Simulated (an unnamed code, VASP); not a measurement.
Given: the input of a run of VASP 6.6.1 on Li.

File POSCAR:

```
Li
1.0
   -1.7546500000      1.7546500000      1.7546500000
    1.7546500000     -1.7546500000      1.7546500000
    1.7546500000      1.7546500000     -1.7546500000
Li
1
Direct
    0.0000000000      0.0000000000      0.0000000000
```

File INCAR.step1:

```
ALGO = Normal
EDIFF = 1E-5
ENCUT = 600
GGA = PE
ISMEAR = -1
LASPH = T
LCHARG = F
LREAL = F
LWAVE = T
NBANDS = 8
NELM = 80
PREC = Accurate
SIGMA = 0.05
```

Contents of INCAR.step2:

```
AEXX = 0.25
ALGO = Normal
EDIFF = 1E-6
EDIFFG = -0.01
ENCUT = 600
GGA = PS
HFSCREEN = 0.207
IBRION = 2
ISIF = 3
ISMEAR = -1
ISTART = 1
LASPH = T
LCHARG = F
LHFCALC = T
LREAL = F
LWAVE = F
NELM = 80
NSW = 60
PREC = Accurate
PRECFOCK = Normal
SIGMA = 0.05
```

The input KPOINTS:

```
k-points
0
Gamma
  6 6 6
```

Potentials or basis: VASP PAW PBE potentials, release 64 (Li_sv).

Run with:

```console
$ cat potpaw_PBE.64/Li_sv/POTCAR > POTCAR
$ cp INCAR.step1 INCAR
$ mpirun -np 1 vasp_std > vasp.out
$ cp INCAR.step2 INCAR
$ mpirun -np 1 vasp_std > vasp.out
```

**Question.** Set up the same calculation for the unnamed code. Potentials there: unnamed-code PAW.

**Answer.** As run (the cutoff follows the program's own potentials):

File input.yaml:

```yaml
crystal:
  lattice:
    - [-1.75465, 1.75465, 1.75465]
    - [1.75465, -1.75465, 1.75465]
    - [1.75465, 1.75465, -1.75465]
  atoms:
    - { symbol: Li, position: [0.0, 0.0, 0.0] }
hamiltonian:
  xc:
    exchange: hjs_pbesol
    correlation: pbesol
    exx: { coeff: 0.25, omega: 0.207 }
  pseudopotentials: { kind: paw }
kpoints:
  mp_grid: { grid: [6, 6, 6] }
scf:
  occupations: { method: fermi_dirac, width: 0.05 }
output:
  forces: true
  stress: true
relax:
  f_tol: 0.01
  max_steps: 40
  cell: { stress_tol: 0.05 }
```

Potentials or basis: unnamed-code PAW.

Run with:

```sh
$ dft run input.yaml --threads 2 --pin off --max-ram 5632MiB --backend cpu --events-out ev --progress --plain --runs-dir out
```

Both were run:

|  | VASP | unnamed code | unnamed code less VASP |
| --- | --- | --- | --- |
| gap on the k mesh at the Fermi level, each at its own relaxed structure (eV) | none | none | - |
| relaxed volume (Å³/atom) | 20.66 | 20.96 | +0.298 |
| relaxed length of the cell vector where the two differ most in proportion (Å) | 2.994 | 3.008 | +0.0143 |

VASP's potentials were made for PBE, not for PBEsol-based screened hybrid. A gap of «none» marks a metal or a gap that the smearing closes.

The k mesh is coarse, so the values compare programs but aren't converged. Noted on VASP's run: the cutoff is under 1.25 times that of the potentials, so the pressure is a little rough. Noted on the unnamed code's run: the plane-wave basis is chosen anew once the cell has moved, so the energies of steps on either side of that aren't comparable.

Run times:

- unnamed code: 15 s of wall time on 2 threads of an Intel Xeon at 2.7 GHz, started by `dft run input.yaml --threads 2 --pin off --max-ram 5632MiB --backend cpu --events-out ev --progress --plain --runs-dir out`.

Each time is that of a single run on a shared host, so it is rough. The unnamed code's time covers its whole relaxation, of 4 steps. The unnamed code was a development build. These times show the scale of the cost.
